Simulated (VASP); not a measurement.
Set up this calculation in VASP 6.6.1, as the native input.

| Property | Result |
| --- | --- |
| Task | single point |
| Functional | PBEsol |
| Potentials or basis | VASP PAW PBE potentials, release 64 (Ra_sv, Te) |
| Cutoff | 500 eV |
| k mesh | 6 × 6 × 6 |
| Occupations | gaussian, width 0.05 eV |
| Spin | no spin polarisation |
| Dipole correction | no |
| Further INCAR settings | ALGO = Normal; EDIFF = 1e-06; NBANDS = 15 |

The structure of RaTe lies in POSCAR:

```
RaTe
1.0
    4.7698555469      0.0000000000      0.0000000000
   -2.3849277734      4.1308160760      0.0000000000
    0.0000000000      0.0000000000      4.4101628068
Ra Te
1 1
Direct
    0.0000000000      0.0000000000      0.0000000000
    0.6666666667      0.3333333333      0.5000000000
```

One way to write it, as run:

INCAR

```
SYSTEM = RaTe
ALGO = Normal
EDIFF = 1E-6
ENCUT = 500
GGA = PS
GGA_COMPAT = .False.
ISIF = 2
ISMEAR = 0
LASPH = .True.
LCHARG = .False.
LREAL = .False.
LWAVE = .False.
NBANDS = 15
NELM = 120
PREC = Accurate
SIGMA = 0.05
```

KPOINTS

```
k-points
0
Gamma
  6 6 6
  0 0 0
```

Potentials or basis: VASP PAW PBE potentials, release 64 (Ra_sv, Te).

Command:

```console
$ cat potpaw_PBE.64/Ra_sv/POTCAR potpaw_PBE.64/Te/POTCAR > POTCAR
$ mpirun -np 1 vasp_std > vasp.out
```

Results of the run:

```
Pressure               : 1.3 GPa
Band gap on the k mesh : 1.38 eV
```

Caveat: the PAW data sets were made with another functional, which shifts forces and pressure a little; spin-orbit coupling is left out, which moves the levels of the heavy elements.

Run time: 57 s on 1 thread of Intel Xeon 8259CL, on a shared host, peak memory 0.23 GiB.
